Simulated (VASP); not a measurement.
# B (P1) in VASP: single point with PBE

Aim: the single point of B with PBE.

Everything below comes from runs of VASP 6.6.1. Logs are shortened: lines on timing, memory, paths and dates and some standing lists are left out, and cuts for length are marked.

### 1 The cell of the first run

The typed cell holds 4 atoms: a = 2.865 Å, b = 3.094 Å, c = 3.651 Å, α = 110.14°, β = 90.20°, γ = 96.97°.

The cell was generated, and may not be a known phase.

### 2 Single point, PBE

INCAR

```
  ALGO = Normal
  EDIFF = 1E-6
  ENCUT = 500
  GGA = PE
  GGA_COMPAT = F
  ISIF = 2
  ISMEAR = 0
  LASPH = T
  LCHARG = T
  LELF = T
  LREAL = F
  LVHAR = T
  LWAVE = F
  NBANDS = 14
  NELM = 120
  PREC = Accurate
  SIGMA = 0.1
```

KPOINTS

```
k-points
0
Gamma
  6 6 6
```

POSCAR

```
B
1.0
    2.8653796500      0.0000000000      0.0000000000
   -0.3751890600      3.0707409600      0.0000000000
   -0.0129101900     -1.2678211900      3.4232520600
B
4
Direct
    0.6879780300      0.7837569700      0.7554040000
    0.9464409900      0.3074030000      0.7886360300
    0.8363109800      0.8904629900      0.3541460000
    0.3149229900      0.7266200200      0.0458670000
```

Potentials or basis: VASP PAW PBE potentials, release 64 (B).

Started as:

```bash
> cat potpaw_PBE.64/B/POTCAR > POTCAR
> mpirun -np 1 vasp_std > vasp.out
```

OUTCAR:

```text
EDIFF = 1E-6
   ENCUT = 500
   GGA = PE
   ISIF = 2
   ISMEAR = 0
   LASPH = T
   LREAL = F
   NELM = 120
   PREC = Accurate

 ion  position               nearest neighbor table
   1  0.688  0.784  0.755-   4 1.55   3 1.65   2 1.66   2 1.77   3 2.13   4 2.14
   2  0.946  0.307  0.789-   4 1.58   1 1.66   3 1.66   1 1.77
   3  0.836  0.890  0.354-   1 1.65   2 1.66   4 1.78   4 1.79   1 2.13
   4  0.315  0.727  0.046-   1 1.55   2 1.58   3 1.78   3 1.79   1 2.14

  LATTYP: Found a triclinic cell.
 ALAT       =     3.9535426162
 B/A-ratio  =     0.7247625556
 C/A-ratio  =     0.9233505391
 COS(alpha) =     0.0035365484
 COS(beta)  =     0.2719777144
 COS(gamma) =     0.6298630954

  Lattice vectors:

 A1 = (   2.4901905900,   3.0707409600,   0.0000000000)
 A2 = (   2.8653796500,   0.0000000000,   0.0000000000)
 A3 = (   0.0129101900,   1.2678211900,  -3.4232520600)

Analysis of symmetry for initial positions (statically):
=====================================================================
 Subroutine PRICEL returns:
 Original cell was already a primitive cell.

 Routine SETGRP: Setting up the symmetry group for a
 triclinic supercell.

 Subroutine GETGRP returns: Found  1 space group operations
 (whereof  1 operations were pure point group operations)
 out of a pool of  2 trial point group operations.

The static configuration has the point symmetry C_1 .

Analysis of symmetry for dynamics (positions and initial velocities):
=====================================================================
 Subroutine PRICEL returns:
 Original cell was already a primitive cell.

 Routine SETGRP: Setting up the symmetry group for a
 triclinic supercell.

 Subroutine GETGRP returns: Found  1 space group operations
 (whereof  1 operations were pure point group operations)
 out of a pool of  2 trial point group operations.

The dynamic configuration has the point symmetry C_1 .

 Subroutine INISYM returns: Found  1 space group operations
 (whereof  1 operations are pure point group operations),
 and found     1 'primitive' translations

----------------------------------------------------------------------------------------

                                     Primitive cell

  volume of cell :      30.1206

  direct lattice vectors                    reciprocal lattice vectors
     2.865379650  0.000000000  0.000000000     0.348993893  0.042640748  0.017108416
    -0.375189060  3.070740960  0.000000000     0.000000000  0.325654301  0.120607953
    -0.012910190 -1.267821190  3.423252060     0.000000000  0.000000000  0.292119886

  length of vectors
     2.865379650  3.093576712  3.650505706     0.352005211  0.347270790  0.292119886

  position of ions in fractional coordinates (direct lattice)
     0.687978030  0.783756970  0.755404000
     0.946440990  0.307403000  0.788636030
     0.836310980  0.890462990  0.354146000
     0.314922990  0.726620020  0.045867000

  ion indices of the primitive-cell ions
   primitive index   ion index
                 1           1
                 2           2
                 3           3
                 4           4

----------------------------------------------------------------------------------------

 KPOINTS: k-points

Automatic generation of k-mesh.
 Grid dimensions read from file:
 generate k-points for:    6    6    6

 Generating k-lattice:

  Cartesian coordinates                     Fractional coordinates (reciprocal lattice)
     0.058165649  0.007106791  0.002851403     0.166666667 -0.000000000  0.000000000
     0.000000000  0.054275717  0.020101325     0.000000000  0.166666667  0.000000000
     0.000000000  0.000000000  0.048686648     0.000000000  0.000000000  0.166666667

  Length of vectors
     0.058667535  0.057878465  0.048686648

  Shift w.r.t. Gamma in fractional coordinates (k-lattice)
     0.000000000  0.000000000  0.000000000

 Subroutine IBZKPT returns following result:
 ===========================================

 Found    112 irreducible k-points:

 Following reciprocal coordinates:
            Coordinates               Weight
  0.000000  0.000000  0.000000      1.000000
  0.166667 -0.000000  0.000000      2.000000
  0.333333 -0.000000  0.000000      2.000000
  0.500000 -0.000000  0.000000      1.000000
  0.000000  0.166667  0.000000      2.000000
  0.166667  0.166667 -0.000000      2.000000
[... 16 lines left out ...]
  0.333333 -0.000000  0.166667      2.000000
  0.500000 -0.000000  0.166667      2.000000
 [... further k-points ...]
   k-points           NKPTS =    112   k-points in BZ     NKDIM =    112   number of bands    NBANDS=     14
   number of dos      NEDOS =    301   number of ions     NIONS =      4
   total plane-waves  NPLWV =  16128
   dimension x,y,z NGX =    24 NGY =   24 NGZ =   28
   dimension x,y,z NGXF=    48 NGYF=   48 NGZF=   56
   ions per type =               4
   NGX,Y,Z   is equivalent  to a cutoff of  13.92, 12.90, 12.75 a.u.
   NGXF,Y,Z  is equivalent  to a cutoff of  27.85, 25.79, 25.50 a.u.
 SYSTEM =  unknown system
   PREC   = accura    normal or accurate (medium, high low for compatibility)
   ISTART =      0    job   : 0-new  1-cont  2-samecut
   ICHARG =      2    charge: 1-file 2-atom 10-const
   ISPIN  =      1    spin polarized calculation?
   LNONCOLLINEAR =      F non collinear calculations
   LSORBIT =      F    spin-orbit coupling
   LASPH  =      T    aspherical Exc in radial PAW
   ENCUT  =  500.0 eV  36.75 Ry    6.06 a.u.   5.22  5.64  6.66*2*pi/ulx,y,z
   NELM   =    120;   NELMIN=  2; NELMDL= -5     # of ELM steps
   EDIFF  = 0.1E-05   stopping-criterion for ELM
   LREAL  =      F    real-space projection
   EDIFFG = 0.1E-04   stopping-criterion for IOM
   NSW    =      0    number of steps for IOM
   IBRION =     -1    ionic relax: 0-MD 1-quasi-New 2-CG
   NFREE  =      0    steps in history (QN), initial steepest desc. (CG)
   ISIF   =      2    stress and relaxation
   ISYM   =      2    0-nonsym 1-usesym 2-fastsym
   POTIM  = 0.5000    time-step for ionic-motion
   TEBEG  =    0.0;   TEEND  =   0.0 temperature during run
   PSTRESS=    0.0 pullay stress
   NELECT =      12.0000    total number of electrons
   NUPDOWN=      -1.0000    fix difference up-down
   EMIN   =  10.00;   EMAX   =-10.00  energy-range for DOS
   EFERMI =   0.00;   METHOD = LEGACY
   ISMEAR =     0;   SIGMA  =   0.10  broadening in eV -4-tet -1-fermi 0-gaus
   EFERMI_NEDOS =   21; number of points for ismear=-14 and -15
   IALGO  =     38    algorithm
   IMIX   =      4    mixing-type and parameters
     AMIX     =   0.40;   BMIX     =  1.00
     AMIX_MAG =   1.60;   BMIX_MAG =  1.00
  volume/ion in A,a.u.               =       7.53        50.82
  Fermi-wavevector in a.u.,A,eV,Ry     =   1.204612  2.276387 19.743278  1.451090
  Thomas-Fermi vector in A             =   2.340332
   LORBIT       =      0    0 simple, 1 ext, 2 COOP (PROOUT), +10 PAW based schemes
   GGA     = PE    functional components
   LHFCALC =     F    Hartree Fock is set to
   AEXX    =    0.0000 exact exchange contribution
   IVDW    =     0    specifies the selected vdW correction
   LEPSILON=     F    determine dielectric tensor
   LRPA    =     F    only Hartree local field effects (RPA)
 non-spin polarized calculation
 Gauss-broadening in eV      SIGMA  =   0.10
  energy-cutoff  :      500.00
  volume of cell :       30.12
 maximum number of plane-waves:       778
 NGX is ok and might be reduce to    24

 number of electron      12.0000000 magnetization

 Free energy of the ion-electron system (eV)
  ---------------------------------------------------
  ext. energy  EPLUGINS =         0.00000000
  ---------------------------------------------------
  free energy    TOTEN  =       -23.16148971 eV

  energy without entropy =      -23.15655570  energy(sigma->0) =      -23.15902270

 E-fermi :   5.6669     XC(G=0): -11.4767

 val. band max:        5.6498898442   @ k =  -0.3333   0.1667  -0.0000
 cond. band min:       5.6833166243   @ k =  -0.3333   0.0000   0.1667
 fundamental gap:      0.0334267801
 Fermi energy:         5.6668513754

 k-point     1 :       0.0000    0.0000    0.0000
  band No.  band energies     occupation
      1      -9.6254      2.00000
      2      -2.2020      2.00000
      3       1.0351      2.00000
      4       2.1193      2.00000
      5       3.0918      2.00000
      6       5.0827      2.00000
      7       6.4290      0.00000
      8       7.5175      0.00000
      9      11.9786      0.00000
     10      12.8681      0.00000
     11      13.9112      0.00000
     12      16.1019      0.00000
     13      19.2221      0.00000
     14      19.9951      0.00000

 k-point     2 :       0.1667   -0.0000    0.0000
  band No.  band energies     occupation
      1      -9.2457      2.00000
      2      -2.0730      2.00000
      3       0.1505      2.00000
      4       1.4355      2.00000
      5       3.0458      2.00000
      6       5.0911      2.00000
      7       7.0374      0.00000
      8       8.4360      0.00000
      9      11.3541      0.00000
     10      11.9407      0.00000
     11      14.1140      0.00000
     12      15.7259      0.00000
     13      18.5555      0.00000
     14      19.6522      0.00000

 k-point     3 :       0.3333   -0.0000    0.0000
  band No.  band energies     occupation
      1      -8.1495      2.00000
      2      -3.1329      2.00000
      3      -1.4649      2.00000
      4       2.2278      2.00000
      5       3.6223      2.00000
      6       5.5939      1.69773
      7       6.8713      0.00000
      8       7.5085      0.00000
      9       9.9121      0.00000
     10      12.3431      0.00000
     11      14.2554      0.00000
     12      14.8338      0.00000
     13      17.2393      0.00000
     14      19.7154      0.00000

 k-point     4 :       0.5000   -0.0000    0.0000
  band No.  band energies     occupation
      1      -6.9921      2.00000
      2      -4.9459      2.00000
      3      -1.3123      2.00000
      4       2.8960      2.00000
      5       3.9886      2.00000
      6       5.7316      0.35982
      7       6.1078      0.00000
      8       7.3080      0.00000
      9       9.3604      0.00000
     10      11.9090      0.00000
     11      14.1633      0.00000
     12      14.3200      0.00000
     13      17.5644      0.00000
     14      19.2367      0.00000

 k-point     5 :       0.0000    0.1667    0.0000
  band No.  band energies     occupation
      1      -9.2685      2.00000
      2      -2.6411      2.00000
      3       0.7264      2.00000
      4       1.5851      2.00000
      5       2.9078      2.00000
      6       4.6073      2.00000
      7       6.4337      0.00000
      8       9.0177      0.00000
      9      11.5214      0.00000
     10      13.6504      0.00000
     11      14.9358      0.00000
[... 276 lines left out ...]
 k-point    22 :       0.1667   -0.0000    0.1667
  band No.  band energies     occupation
      1      -8.9785      2.00000
      2      -3.1958      2.00000
      3       0.1026      2.00000
      4       1.4916      2.00000
      5       3.9484      2.00000
      6       5.1128      2.00000
      7       7.3057      0.00000
      8       8.9239      0.00000
      9      10.1074      0.00000
     10      13.0772      0.00000
     11      14.7780      0.00000
     12      16.2366      0.00000
     13      17.8015      0.00000
     14      18.8950      0.00000

 k-point    23 :       0.3333   -0.0000    0.1667
  band No.  band energies     occupation
      1      -7.8665      2.00000
      2      -3.1392      2.00000
      3      -2.3153      2.00000
      4       1.8113      2.00000
      5       3.9294      2.00000
      6       5.6163      1.52558
      7       7.0579      0.00000
      8       8.3059      0.00000
      9       9.6242      0.00000
     10      13.7737      0.00000
     11      14.2257      0.00000
     12      15.0566      0.00000
     13      17.0120      0.00000
     14      19.8651      0.00000

 k-point    24 :       0.5000   -0.0000    0.1667
  band No.  band energies     occupation
      1      -6.7796      2.00000
      2      -4.7031      2.00000
      3      -1.9134      2.00000
      4       1.7824      2.00000
      5       3.5279      2.00000
      6       6.2989      0.00000
      7       6.5552      0.00000
      8       7.6308      0.00000
      9       9.7910      0.00000
     10      12.7029      0.00000
     11      14.0524      0.00000
     12      14.9544      0.00000
     13      17.8727      0.00000
     14      20.0678      0.00000

 [... further k-points ...]

------------------------ aborting loop because EDIFF is reached ----------------------------------------

  FORCE on cell =-STRESS in cart. coord.  units (eV):
  Direction    XX          YY          ZZ          XY          YZ          ZX
  --------------------------------------------------------------------------------------
  -------------------------------------------------------------------------------------
  Total        3.8667868      5.9365552      0.9088918      1.9254532     -0.3744510     -0.5248274
  in kB      205.6821370    315.7772650     48.3457781    102.4187155    -19.9177990    -27.9166193
  external PRESSURE =     189.9350600 kB  Pullay stress =       0.0000000 kB

 VOLUME and BASIS-vectors are now :
 -----------------------------------------------------------------------------
  energy-cutoff  :      500.00
  volume of cell :       30.12
      direct lattice vectors                 reciprocal lattice vectors
     2.865379650  0.000000000  0.000000000     0.348993893  0.042640748  0.017108416
    -0.375189060  3.070740960  0.000000000     0.000000000  0.325654301  0.120607953
    -0.012910190 -1.267821190  3.423252060     0.000000000  0.000000000  0.292119886

 POSITION                                       TOTAL-FORCE (eV/Angst)
 -----------------------------------------------------------------------------------
      1.66751      1.44900      2.58594         1.917708     -0.858098     -0.610075
      2.58640     -0.05589      2.69970        -0.495450      0.930971     -0.764384
      2.05768      2.28539      1.21233        -0.085969     -0.139832     -2.230908
      0.62916      2.17311      0.15701        -1.336288      0.066958      3.605367
 -----------------------------------------------------------------------------------
    total drift:                               -0.000026     -0.000006      0.000092

  FREE ENERGIE OF THE ION-ELECTRON SYSTEM (eV)
  ---------------------------------------------------
  free  energy   TOTEN  =       -23.1614897103 eV

  energy  without entropy=      -23.1565556989  energy(sigma->0) =      -23.15902270
```

Wall time 27 s (1 thread of Intel Xeon 8481C, shared host); peak memory 0.16 GiB.

What came out:

```yaml
Free_energy: -23.1615 eV
Pressure: 19.0 GPa
Largest_force: 3.846 eV/Å
Band_gap_on_the_k_mesh: zero (bands 6 and 7 overlap by 3.40 eV)
```

Forces in eV/Å, atoms in the order of the input:
```
B    1.918 -0.858 -0.610
B   -0.495  0.931 -0.764
B   -0.086 -0.140 -2.231
B   -1.336  0.067  3.605
```

Stress tensor (GPa, compression positive):
```
20.57 10.24 -2.79
10.24 31.58 -1.99
-2.79 -1.99  4.83
```

Levels at points of the mesh, in eV from the Fermi level:
```
           k point  band 2  band 3  band 4  band 5  band 6  band 7  band 8  band 9  band 10  band 11
(0.00, 0.00, 0.00)   -7.87   -4.63   -3.55   -2.58   -0.58    0.76    1.85    6.31     7.20     8.24
(0.50, 0.00, 0.00)  -10.61   -6.98   -2.77   -1.68    0.06    0.44    1.64    3.69     6.24     8.50
(0.00, 0.50, 0.00)  -11.18   -5.92   -5.30   -2.11   -0.69    1.84    3.31    5.32     8.24    10.10
(0.50, 0.50, 0.00)   -9.30   -8.15   -5.73   -4.04   -2.61   -1.29    2.88    4.31     7.51    10.94
(0.00, 0.00, 0.50)  -11.83   -4.77   -2.72   -1.15    0.05    1.59    3.22    4.33     8.18    10.58
(0.50, 0.00, 0.50)   -9.79   -8.99   -6.67   -2.73    0.54    1.18    4.13    5.62     7.43    11.04
(0.00, 0.50, 0.50)  -11.32   -6.69   -6.12   -1.77   -0.31    2.02    3.54    6.74     7.94    10.33
(0.50, 0.50, 0.50)   -9.44   -8.07   -5.83   -4.13   -3.53   -2.77    4.06    4.77     9.07    11.37
```

Caveat: the k points lie up to 0.37 Å⁻¹ apart, too coarse for converged energies and pressures of a metal; forces of over 1 eV/Å act on the atoms, so gaps and moduli don't describe the material at rest.

The gap in the log of VASP goes by the Fermi energy; the results here count the filled bands.